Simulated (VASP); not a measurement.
# Ge (Fd-3m) in VASP: further runs

Ge is run at these levels: PBE; tasks: single point, relaxation of cell and atoms.

All numbers are computed with VASP 6.6.1; they aren't measurements. Logs are shortened: lines on timing, memory, paths and dates and some standing lists are left out, and cuts for length are marked.

**1. The cell of the first run**

It takes space group Fd-3m (No. 227, cubic). The conventional cell has a = 5.818 Å, b = 5.818 Å, c = 5.818 Å, α = 90.00°, β = 90.00°, γ = 90.00°. Within 3.3 Å of Ge (site symmetry -43m) lie 4 Ge at 2.52 Å.

**2. Single point, PBE (volume scaled by 1.03)**

File INCAR:

```
SYSTEM = Ge
PREC     = Accurate       ! precision mode
ENCUT    = 520            ! plane-wave cutoff, eV
EDIFF    = 1E-7           ! SCF threshold, eV
ISMEAR   = -1             ! smearing method
SIGMA    = 0.05           ! smearing width, eV
LREAL    = .False.        ! projectors in reciprocal space
LASPH    = .True.         ! aspherical terms in the spheres
NELM     = 100            ! most SCF steps
ALGO     = Normal         ! electronic algorithm
ISIF     = 2              ! what is computed and relaxed
LWAVE    = .False.        ! write WAVECAR
LCHARG   = .True.         ! write CHGCAR
GGA      = PE             ! functional
LELF     = .True.         ! ELF
LVHAR    = .True.       
NBANDS   = 21             ! bands
```

File KPOINTS:

```
regular mesh
0
Gamma
  11 11 11
  0 0 0
```

File POSCAR:

```
Ge
1.0
    0.0000000000      2.9092252936      2.9092252936
    2.9092252936      0.0000000000      2.9092252936
    2.9092252936      2.9092252936      0.0000000000
Ge
2
Direct
    0.0000000000      0.0000000000      0.0000000000
    0.2500000000      0.2500000000      0.2500000000
```

Potentials or basis: VASP PAW PBE potentials, release 64 (Ge_d).

On the command line:

```
$ cat potpaw_PBE.64/Ge_d/POTCAR > POTCAR
$ mpirun -np 1 vasp_std > vasp.out
```

OUTCAR:

```text
SYSTEM = Ge
   PREC = Accurate
   ENCUT = 520
   EDIFF = 1E-7
   ISMEAR = -1
   LREAL = .False.
   LASPH = .True.
   NELM = 100
   ISIF = 2
   GGA = PE

 ion  position               nearest neighbor table
   1  0.000  0.000  0.000-   2 2.52   2 2.52   2 2.52   2 2.52
   2  0.250  0.250  0.250-   1 2.52   1 2.52   1 2.52   1 2.52

  LATTYP: Found a face centered cubic cell.
 ALAT       =     5.8184505872

  Lattice vectors:

 A1 = (   0.0000000000,   2.9092252936,   2.9092252936)
 A2 = (   2.9092252936,   0.0000000000,   2.9092252936)
 A3 = (   2.9092252936,   2.9092252936,   0.0000000000)

Analysis of symmetry for initial positions (statically):
=====================================================================
 Subroutine PRICEL returns:
 Original cell was already a primitive cell.

 Routine SETGRP: Setting up the symmetry group for a
 face centered cubic supercell.

 Subroutine GETGRP returns: Found 48 space group operations
 (whereof 24 operations were pure point group operations)
 out of a pool of 48 trial point group operations.

The static configuration has the point symmetry T_d .
 The point group associated with its full space group is O_h .

Analysis of symmetry for dynamics (positions and initial velocities):
=====================================================================
 Subroutine PRICEL returns:
 Original cell was already a primitive cell.

 Routine SETGRP: Setting up the symmetry group for a
 face centered cubic supercell.

 Subroutine GETGRP returns: Found 48 space group operations
 (whereof 24 operations were pure point group operations)
 out of a pool of 48 trial point group operations.

The dynamic configuration has the point symmetry T_d .
 The point group associated with its full space group is O_h .

 Subroutine INISYM returns: Found 48 space group operations
 (whereof 24 operations are pure point group operations),
 and found     1 'primitive' translations

----------------------------------------------------------------------------------------

                                     Primitive cell

  volume of cell :      49.2450

  direct lattice vectors                    reciprocal lattice vectors
     0.000000000  2.909225294  2.909225294    -0.171867061  0.171867061  0.171867061
     2.909225294  0.000000000  2.909225294     0.171867061 -0.171867061  0.171867061
     2.909225294  2.909225294  0.000000000     0.171867061  0.171867061 -0.171867061

  length of vectors
     4.114265866  4.114265866  4.114265866     0.297682481  0.297682481  0.297682481

  position of ions in fractional coordinates (direct lattice)
     0.000000000  0.000000000  0.000000000
     0.250000000  0.250000000  0.250000000

  ion indices of the primitive-cell ions
   primitive index   ion index
                 1           1
                 2           2

----------------------------------------------------------------------------------------

 KPOINTS: regular mesh

Automatic generation of k-mesh.
 Grid dimensions read from file:
 generate k-points for:   11   11   11

 Generating k-lattice:

  Cartesian coordinates                     Fractional coordinates (reciprocal lattice)
    -0.015624278  0.015624278  0.015624278     0.090909091  0.000000000  0.000000000
     0.015624278 -0.015624278  0.015624278     0.000000000  0.090909091  0.000000000
     0.015624278  0.015624278 -0.015624278     0.000000000  0.000000000  0.090909091

  Length of vectors
     0.027062044  0.027062044  0.027062044

  Shift w.r.t. Gamma in fractional coordinates (k-lattice)
     0.000000000  0.000000000  0.000000000

 Subroutine IBZKPT returns following result:
 ===========================================

 Found     56 irreducible k-points:

 Following reciprocal coordinates:
            Coordinates               Weight
  0.000000  0.000000  0.000000      1.000000
  0.090909  0.000000  0.000000      8.000000
  0.181818  0.000000  0.000000      8.000000
  0.272727  0.000000  0.000000      8.000000
  0.363636  0.000000  0.000000      8.000000
  0.454545  0.000000  0.000000      8.000000
[... 16 lines left out ...]
 -0.272727  0.181818  0.000000     24.000000
 -0.181818  0.181818  0.000000     12.000000
 [... further k-points ...]
   k-points           NKPTS =     56   k-points in BZ     NKDIM =     56   number of bands    NBANDS=     21
   number of dos      NEDOS =    301   number of ions     NIONS =      2
   total plane-waves  NPLWV =  32768
   dimension x,y,z NGX =    32 NGY =   32 NGZ =   32
   dimension x,y,z NGXF=    64 NGYF=   64 NGZF=   64
   ions per type =               2
   NGX,Y,Z   is equivalent  to a cutoff of  12.93, 12.93, 12.93 a.u.
   NGXF,Y,Z  is equivalent  to a cutoff of  25.86, 25.86, 25.86 a.u.
 SYSTEM =  Ge
   PREC   = accura    normal or accurate (medium, high low for compatibility)
   ISTART =      0    job   : 0-new  1-cont  2-samecut
   ICHARG =      2    charge: 1-file 2-atom 10-const
   ISPIN  =      1    spin polarized calculation?
   LNONCOLLINEAR =      F non collinear calculations
   LSORBIT =      F    spin-orbit coupling
   LASPH  =      T    aspherical Exc in radial PAW
   ENCUT  =  520.0 eV  38.22 Ry    6.18 a.u.   7.65  7.65  7.65*2*pi/ulx,y,z
   NELM   =    100;   NELMIN=  2; NELMDL= -5     # of ELM steps
   EDIFF  = 0.1E-06   stopping-criterion for ELM
   LREAL  =      F    real-space projection
   EDIFFG = 0.1E-05   stopping-criterion for IOM
   NSW    =      0    number of steps for IOM
   IBRION =     -1    ionic relax: 0-MD 1-quasi-New 2-CG
   NFREE  =      0    steps in history (QN), initial steepest desc. (CG)
   ISIF   =      2    stress and relaxation
   ISYM   =      2    0-nonsym 1-usesym 2-fastsym
   POTIM  = 0.5000    time-step for ionic-motion
   TEBEG  =    0.0;   TEEND  =   0.0 temperature during run
   PSTRESS=    0.0 pullay stress
   NELECT =      28.0000    total number of electrons
   NUPDOWN=      -1.0000    fix difference up-down
   EMIN   =  10.00;   EMAX   =-10.00  energy-range for DOS
   EFERMI =   0.00;   METHOD = LEGACY
   ISMEAR =    -1;   SIGMA  =   0.05  broadening in eV -4-tet -1-fermi 0-gaus
   EFERMI_NEDOS =   21; number of points for ismear=-14 and -15
   IALGO  =     38    algorithm
   IMIX   =      4    mixing-type and parameters
     AMIX     =   0.40;   BMIX     =  1.00
     AMIX_MAG =   1.60;   BMIX_MAG =  1.00
  volume/ion in A,a.u.               =      24.62       166.16
  Fermi-wavevector in a.u.,A,eV,Ry     =   1.356251  2.562943 25.026794  1.839417
  Thomas-Fermi vector in A             =   2.483270
   LORBIT       =      0    0 simple, 1 ext, 2 COOP (PROOUT), +10 PAW based schemes
   GGA     = PE    functional components
   LHFCALC =     F    Hartree Fock is set to
   AEXX    =    0.0000 exact exchange contribution
   IVDW    =     0    specifies the selected vdW correction
   LEPSILON=     F    determine dielectric tensor
   LRPA    =     F    only Hartree local field effects (RPA)
 non-spin polarized calculation
  energy-cutoff  :      520.00
  volume of cell :       49.24
 maximum number of plane-waves:      1363
   NGX = 15   NGY = 15   NGZ = 15

 number of electron      27.9999976 magnetization

 Free energy of the ion-electron system (eV)
  ---------------------------------------------------
  ext. energy  EPLUGINS =         0.00000000
  ---------------------------------------------------
  free energy    TOTEN  =        -9.02806532 eV

  energy without entropy =       -9.02679103  energy(sigma->0) =       -9.02742818

 E-fermi :   4.1499     XC(G=0):  -9.5330

 val. band max:        4.0352400082   @ k =   0.0909   0.0000   0.0000
 cond. band min:       4.1675031585   @ k =   0.4545   0.0000   0.0000
 fundamental gap:      0.1322631503
 Fermi energy:         4.1499489122

 k-point     1 :       0.0000    0.0000    0.0000
  band No.  band energies     occupation
      1     -20.5062      2.00000
      2     -20.5062      2.00000
      3     -20.5062      2.00000
      4     -20.4762      2.00000
      5     -20.4762      2.00000
      6     -20.3069      2.00000
[... 13 lines left out ...]
     20      13.4691      0.00000
     21      13.4691      0.00000

 k-point     2 :       0.0909    0.0000    0.0000
  band No.  band energies     occupation
      1     -20.5101      2.00000
      2     -20.5101      2.00000
      3     -20.5051      2.00000
      4     -20.4709      2.00000
      5     -20.4709      2.00000
      6     -20.3142      2.00000
[... 13 lines left out ...]
     20      12.9019      0.00000
     21      12.9019      0.00000

 k-point     3 :       0.1818    0.0000    0.0000
  band No.  band energies     occupation
      1     -20.5166      2.00000
      2     -20.5166      2.00000
      3     -20.5020      2.00000
      4     -20.4608      2.00000
      5     -20.4608      2.00000
      6     -20.3236      2.00000
[... 13 lines left out ...]
     20      12.3948      0.00000
     21      12.3948      0.00000

 k-point     4 :       0.2727    0.0000    0.0000
  band No.  band energies     occupation
      1     -20.5218      2.00000
      2     -20.5218      2.00000
      3     -20.4980      2.00000
      4     -20.4516      2.00000
      5     -20.4516      2.00000
      6     -20.3311      2.00000
[... 13 lines left out ...]
     20      12.5042      0.00000
     21      12.5042      0.00000

 k-point     5 :       0.3636    0.0000    0.0000
  band No.  band energies     occupation
      1     -20.5248      2.00000
      2     -20.5248      2.00000
      3     -20.4941      2.00000
      4     -20.4456      2.00000
      5     -20.4456      2.00000
      6     -20.3355      2.00000
[... 13 lines left out ...]
     20      13.3148      0.00000
     21      13.3148      0.00000
[... 382 lines left out ...]
     20      14.2600      0.00000
     21      14.4517      0.00000

 k-point    22 :      -0.3636    0.1818    0.0000
  band No.  band energies     occupation
      1     -20.5395      2.00000
      2     -20.5318      2.00000
      3     -20.4715      2.00000
      4     -20.4361      2.00000
      5     -20.4237      2.00000
      6     -20.3569      2.00000
[... 13 lines left out ...]
     20      12.7775      0.00000
     21      14.5753      0.00000

 k-point    23 :      -0.2727    0.1818    0.0000
  band No.  band energies     occupation
      1     -20.5343      2.00000
      2     -20.5311      2.00000
      3     -20.4776      2.00000
      4     -20.4458      2.00000
      5     -20.4271      2.00000
      6     -20.3558      2.00000
[... 13 lines left out ...]
     20      13.4260      0.00000
     21      15.0149      0.00000

 k-point    24 :      -0.1818    0.1818    0.0000
  band No.  band energies     occupation
      1     -20.5280      2.00000
      2     -20.5262      2.00000
      3     -20.4890      2.00000
      4     -20.4529      2.00000
      5     -20.4372      2.00000
      6     -20.3478      2.00000
[... 13 lines left out ...]
     20      13.4523      0.00000
     21      13.5937      0.00000

 [... further k-points ...]
[... 5 lines left out ...]
  --------------------------------------------------------------------------------------
  -------------------------------------------------------------------------------------
  Total       -0.5103359     -0.5103359     -0.5103359      0.0000000      0.0000000      0.0000000
  in kB      -16.6036896    -16.6036896    -16.6036896      0.0000000      0.0000000      0.0000000
  external PRESSURE =     -16.6036896 kB  Pullay stress =       0.0000000 kB

 VOLUME and BASIS-vectors are now :
 -----------------------------------------------------------------------------
  energy-cutoff  :      520.00
  volume of cell :       49.24
      direct lattice vectors                 reciprocal lattice vectors
     0.000000000  2.909225294  2.909225294    -0.171867061  0.171867061  0.171867061
     2.909225294  0.000000000  2.909225294     0.171867061 -0.171867061  0.171867061
     2.909225294  2.909225294  0.000000000     0.171867061  0.171867061 -0.171867061

 POSITION                                       TOTAL-FORCE (eV/Angst)
 -----------------------------------------------------------------------------------
      0.00000      0.00000      0.00000        -0.000000      0.000000      0.000000
      1.45461      1.45461      1.45461         0.000000     -0.000000     -0.000000
 -----------------------------------------------------------------------------------
    total drift:                               -0.000000      0.000000      0.000000

  FREE ENERGIE OF THE ION-ELECTRON SYSTEM (eV)
  ---------------------------------------------------
  free  energy   TOTEN  =        -9.0280653244 eV

  energy  without entropy=       -9.0267910258  energy(sigma->0) =       -9.02742818
```

Run time: 21 s. Hardware: 1 thread of Intel Xeon 6975P-C (Granite Rapids), shared host; peak memory 0.19 GiB.

Results:

- Free energy: -9.0281 eV
- Pressure: -1.7 GPa
- Band gap on the k mesh: zero (band 14 reaches 4.21 eV, above the bottom of band 15 at 4.17 eV)

Levels at points of the mesh, in eV from the Fermi level:
| k point | band 10 | band 11 | band 12 | band 13 | band 14 | band 15 | band 16 | band 17 | band 18 | band 19 |
| --- | --- | --- | --- | --- | --- | --- | --- | --- | --- | --- |
| (0.00, 0.00, 0.00) | -24.45 | -12.10 | -0.65 | 0.06 | 0.06 | 0.06 | 2.57 | 2.57 | 2.57 | 6.28 |

Caveat: the cell differs from its parent crystal (volume scaled by 1.03).

**3. Single point, PBE (volume scaled by 1.06)**

File INCAR:

```
PREC = Accurate
ENCUT = 520
EDIFF = 1E-7
ISMEAR = -1
SIGMA = 0.05
LREAL = F
LASPH = T
NELM = 80
ALGO = Normal
ISIF = 2
LWAVE = F
LCHARG = T
GGA = PE
LELF = T
LVHAR = T
NBANDS = 21
```

File KPOINTS:

```
regular mesh
0
Gamma
  11 11 11
```

File POSCAR:

```
Ge
1.0
    0.0000000000      2.9372003299      2.9372003299
    2.9372003299      0.0000000000      2.9372003299
    2.9372003299      2.9372003299      0.0000000000
Ge
2
Direct
    0.0000000000      0.0000000000      0.0000000000
    0.2500000000      0.2500000000      0.2500000000
```

Potentials or basis: VASP PAW PBE potentials, release 64 (Ge_d).

On the command line:

```
$ cat potpaw_PBE.64/Ge_d/POTCAR > POTCAR
$ mpirun -np 1 vasp_std > vasp.out
```

Wall time 21 s (1 thread of Intel Xeon 6975P-C (Granite Rapids), shared host); peak memory 0.19 GiB.

It converged, with:

| Property | Result |
| --- | --- |
| Free energy | -9.0075 eV |
| Pressure | -3.0 GPa |
| Band gap on the k mesh | zero (band 14 reaches 3.96 eV, above the bottom of band 15 at 3.84 eV) |

Levels at points of the mesh, in eV from the Fermi level:
| k point | band 10 | band 11 | band 12 | band 13 | band 14 | band 15 | band 16 | band 17 | band 18 | band 19 |
| --- | --- | --- | --- | --- | --- | --- | --- | --- | --- | --- |
| (0.00, 0.00, 0.00) | -24.41 | -11.88 | -0.86 | 0.09 | 0.09 | 0.09 | 2.59 | 2.59 | 2.59 | 6.24 |

Caveat: the cell differs from its parent crystal (volume scaled by 1.06).

**4. Relaxation of cell and atoms, PBE**

This run uses another cell than the first one, of 24.25 Å³/atom, 0.985 times its volume.

File INCAR:

```
  ALGO = Normal
  EDIFF = 1E-6
  EDIFFG = -0.005
  ENCUT = 600
  GGA = PE
  IBRION = 2
  ISIF = 3
  ISMEAR = -1
  LASPH = T
  LCHARG = F
  LREAL = F
  LWAVE = F
  NELM = 60
  NSW = 100
  PREC = Accurate
  SIGMA = 0.05
```

File KPOINTS:

```
k-points
0
Gamma
  11 11 11
```

File POSCAR:

```
Ge
1.0
    0.0000000000      2.8946609846      2.8946609846
    2.8946609846      0.0000000000      2.8946609846
    2.8946609846      2.8946609846      0.0000000000
Ge
2
Direct
    0.0000000000      0.0000000000      0.0000000000
    0.2500000000      0.2500000000      0.2500000000
```

On the command line:

```
$ cat potpaw_PBE.64/Ge_d/POTCAR > POTCAR
$ mpirun -np 1 vasp_std > vasp.out
```

Wall time 73 s (1 thread of Intel Xeon 6975P-C (Granite Rapids), shared host); peak memory 0.23 GiB.

It converged, with:

```
Free energy                            : -9.0357 eV
Relaxed volume                         : 23.89 Å³/atom
Relaxed cell                           : a = 4.073 Å, b = 4.073 Å, c = 4.073 Å, α = 60.00°, β = 60.00°, γ = 60.00°
Space group after relaxing (to 0.05 Å) : Fd-3m (No. 227)
Energy gained by relaxing              : 0.9 meV/atom
Ionic steps                            : 6
Pressure after relaxing                : 0.0 GPa
Band gap on the k mesh                 : zero (filled and empty bands touch)
```

Step by step:
```csv
step,energy change (eV),largest force (eV/Å),pressure (GPa),volume (Å³)
1,0.0000,0.0000,-0.83,48.51
2,-0.0018,0.0000,-0.07,47.63
3,-0.0017,0.0000,0.40,47.55
4,-0.0018,0.0000,0.15,47.61
5,-0.0019,0.0000,0.05,47.76
6,-0.0019,0.0000,0.01,47.78
```

Final structure:
```
Ge
1.0
     0.00000    2.88012    2.88012
     2.88012    0.00000    2.88012
     2.88012    2.88012    0.00000
Ge
2
Direct
  0.00000 0.00000 0.00000
  0.25000 0.25000 0.25000
```

Levels at points of the mesh, in eV from the Fermi level:
| k point | band 11 | band 12 | band 13 | band 14 | band 15 | band 16 | band 17 | band 18 |
| --- | --- | --- | --- | --- | --- | --- | --- | --- |
| (0.00, 0.00, 0.00) | -12.35 | -0.43 | 0.02 | 0.02 | 0.02 | 2.55 | 2.55 | 2.55 |

**5. Overview**

```csv
task,cell,cutoff (eV),gap on the mesh (eV),pressure (GPa)
single point,"a = 4.114 Å, angles 60.0°, 2 atoms",520,none,-1.7
single point,"a = 4.154 Å, angles 60.0°, 2 atoms",520,none,-3.0
relaxation of cell and atoms,"relaxed from a = 4.094 Å, angles 60.0°, 2 atoms",600,none,0.0
```

Alike in all rows: level PBE; potentials or basis VASP PAW PBE potentials, release 64 (Ge_d); no spin polarisation; k mesh 11 × 11 × 11; smearing fermi-dirac 0.05 eV.

Total energies depend on the potentials used, so only differences within one code and one set of settings carry meaning.
